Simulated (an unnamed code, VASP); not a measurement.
**AlN: VASP beside the unnamed code**

INCAR

```
SYSTEM = AlN
  PREC = Accurate
  ENCUT = 600
  EDIFF = 1E-6
  ISMEAR = -1
  SIGMA = 0.01
  LREAL = .FALSE.
  LASPH = .TRUE.
  NELM = 120
  ALGO = Normal
  ISIF = 2
  LWAVE = .FALSE.
  LCHARG = .FALSE.
  GGA = CA
  NBANDS = 11
  GGA_COMPAT = .FALSE.
```

File KPOINTS:

```
Automatic mesh
0
G
  12 12 12
  0 0 0
```

The input POSCAR:

```
AlN
1.0
    0.0000000000      1.9780000000      1.9384400000
    1.9780000000      0.0000000000      1.9384400000
    1.9780000000      1.9780000000      0.0000000000
Al N
1 1
Direct
    0.0000000000      0.0000000000      0.0000000000
    0.5000000000      0.5000000000      0.5000000000
```

Input for the unnamed code:

```yaml
crystal:
  lattice:
    - [0.0, 1.978, 1.93844]
    - [1.978, 0.0, 1.93844]
    - [1.978, 1.978, 0.0]
  atoms:
    - { symbol: Al, position: [0.0, 0.0, 0.0] }
    - { symbol: "N", position: [0.5, 0.5, 0.5] }
kpoints:
  mp_grid: { grid: [12, 12, 12] }
  band_path:
    path:
      - [0.0, 0.0, 0.0]
      - [0.0, 0.5, 0.5]
      - [0.25, 0.75, 0.5]
      - [0.0, 0.5, 0.0]
      - [0.0, 0.0, 0.0]
      - [0.5, 0.5, 0.0]
      - [0.3801541025, 0.6198458975, 0.0]
      - [-0.3801541025, 0.3801541025, 0.0]
      - [0.0, 0.0, 0.0]
    npoints: 5
scf:
  occupations: { method: fermi_dirac, width: 0.01 }
hamiltonian:
  xc: lda
  pseudopotentials: { kind: all_electron, lapw: { basis_error: 0.0005 } }
output:
  forces: true
  stress: true
  eigenvalues: true
```

Change from the starting cell: zz strain of -2 %.

Alike in both runs: task single point; functional LDA; k mesh 12 × 12 × 12; occupations fermi-dirac, width 0.01 eV; no spin polarisation.

```csv
,VASP,unnamed code
version,VASP 6.6.1,unnamed code
potentials or method,"VASP PAW LDA potentials, release 64 (Al, N), cutoff 600 eV","all-electron LAPW, scalar-relativistic"
```

|  | VASP | unnamed code | unnamed code less VASP |
| --- | --- | --- | --- |
| gap on the k mesh at the Fermi level (eV) | 4.84 | 4.86 | +0.022 |
| pressure (GPa) | 20.3 | 19.5 | -0.75 |
| traceless stress, the component that is largest in VASP (GPa) | 6.18 | 6.06 | -0.122 |

LDA's correlation is that of Perdew and Zunger in VASP and of Perdew and Wang (1992) in the unnamed code. The unnamed code ran all-electron here, and VASP with PAW potentials.

Cost of the runs:

- unnamed code: 15 s of wall time on 1 thread of an Arm Neoverse V2, started by `dft run input.yaml --threads 1 --pin off --max-ram 3072MiB --backend cpu --events-out ev --progress --plain --runs-dir out`.

Each run was timed once on a host shared with other jobs, which can slow it. A time includes anything else that the run computed. The unnamed code was a development build.
